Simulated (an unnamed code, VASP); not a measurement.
Zr in VASP and in the unnamed code

INCAR

```
SYSTEM = Zr
ALGO     = Normal         ! electronic algorithm
EDIFF    = 1E-7           ! SCF threshold, eV
EDIFFG   = -0.0325        ! ionic threshold
ENCUT    = 500            ! plane-wave cutoff, eV
GGA      = PE             ! functional
GGA_COMPAT= .False.      
IBRION   = 2              ! ionic algorithm
ISIF     = 3              ! what is computed and relaxed
ISMEAR   = 0              ! smearing method
LASPH    = .True.         ! aspherical terms in the spheres
LCHARG   = .False.        ! write CHGCAR
LREAL    = .False.        ! projectors in reciprocal space
LWAVE    = .False.        ! write WAVECAR
NELM     = 120            ! most SCF steps
NELMIN   = 4            
NSW      = 90             ! ionic steps
PREC     = Accurate       ! precision mode
SIGMA    = 0.1            ! smearing width, eV
```

Contents of KPOINTS:

```
k-points
0
Gamma
  6 6 6
  0 0 0
```

POSCAR

```
Zr
1.0
    0.0000000000      2.4040514337      2.4040514337
    2.4040514337      0.0000000000      2.4040514337
    2.4040514337      2.4040514337      0.0000000000
Zr
1
Direct
    0.0000000000      0.0000000000      0.0000000000
```

Input for the unnamed code:

```yaml
crystal:
  lattice:
    - [0.0, 2.4040514337, 2.4040514337]
    - [2.4040514337, 0.0, 2.4040514337]
    - [2.4040514337, 2.4040514337, 0.0]
  atoms:
    - { symbol: Zr, position: [0.0, 0.0, 0.0] }
basis:
  ecutwfc: 420
kpoints:
  mp_grid: { grid: [6, 6, 6] }
hamiltonian:
  xc: pbe
scf:
  occupations: { method: gaussian, width: 0.1 }
output:
  forces: true
  stress: true
  eigenvalues: true
relax:
  adjacent_minimum: "off"
  f_tol: 0.0325
  max_steps: 70
  cell: { stress_tol: 0.24 }
```

Alike in both runs: task relaxation of cell and atoms; functional PBE; k mesh 6 × 6 × 6; occupations gaussian, width 0.1 eV; no spin polarisation.

|  | VASP | unnamed code |
| --- | --- | --- |
| version | VASP 6.6.1 | unnamed code |
| potentials or method | VASP PAW PBE potentials, release 64 (Zr_sv), cutoff 500 eV | scalar-relativistic, plane waves, PAW |
| valence electrons in the cell | 12 | 12 |

The unnamed code gave:

```
gap on the k mesh at the Fermi level, each at its own relaxed structure (eV) : none
relaxed volume (Å³/atom)                                                     : 23.19
relaxed cell length with the largest relative difference (Å)                 : 3.201
```

**Question.** What did VASP give for the same quantities?

**Answer.** gap on the k mesh at the Fermi level, each at its own relaxed structure (eV): none; relaxed volume (Å³/atom): 23.23; relaxed cell length with the largest relative difference (Å): 3.203.

A gap of «none» marks a metal or a gap that the smearing closes.

The k mesh is coarse, so the values compare programs but aren't converged. Noted on VASP's run: the volume moved by over 15 %.

How long it took:

- unnamed code: 0.67 s of wall time on 2 threads of an AMD EPYC 9B45 (Zen 5), started by `dft run input.yaml --threads 2 --pin off --max-ram 5120MiB --backend cpu --events-out ev --progress --plain --runs-dir out`.

Each run was timed once on a host shared with other jobs, which can slow it. The unnamed code's time covers its whole relaxation, of 5 steps. The unnamed code was a development build. These times show the scale of the cost.
